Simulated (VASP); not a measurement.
Write the native input for VASP 6.6.1 that does the following.

```
Task                   : single point
Functional             : PBEsol
Potentials or basis    : VASP PAW PBE potentials, release 64 (Cd)
Cutoff                 : 500 eV
k mesh                 : 8 × 8 × 4
Occupations            : fermi-dirac, width 0.05 eV
Spin                   : no spin polarisation
Dipole correction      : no
Further INCAR settings : ALGO = Normal; EDIFF = 1e-06; NBANDS = 19
```

The structure of Cd lies in POSCAR:

```
Cd
1.0
    3.0587901717      0.0000000000      0.0000000000
   -1.5293950858      2.6489899935      0.0000000000
    0.0000000000      0.0000000000      5.0685517686
Cd
2
Direct
    0.3333333333      0.6666666667      0.2500000000
    0.6666666667      0.3333333333      0.7500000000
```

These files were run (other wordings do the same):

INCAR

```
SYSTEM = Cd
PREC = Accurate ; ENCUT = 500
EDIFF = 1E-6 ; ISMEAR = -1
SIGMA = 0.05 ; LREAL = .False.
LASPH = .True. ; NELM = 120
ALGO = Normal ; ISIF = 2
LWAVE = .False. ; LCHARG = .False.
GGA = PS ; NBANDS = 19
GGA_COMPAT = .False.
```

KPOINTS

```
regular mesh
0
Gamma
  8 8 4
  0 0 0
```

Potentials or basis: VASP PAW PBE potentials, release 64 (Cd).

Launch:

```console
$ cat potpaw_PBE.64/Cd/POTCAR > POTCAR
$ mpirun -np 1 vasp_std > vasp.out
```

It gave:

```json
{
  "Pressure": "0.4 GPa",
  "Band gap on the k mesh": "zero (bands 12 and 13 overlap by 3.02 eV)"
}
```

Caveat: the PAW data sets were made with another functional, which shifts forces and pressure a little.

Wall time 14 s on 1 thread of Intel Xeon 8481C (shared host), peak memory 0.16 GiB.
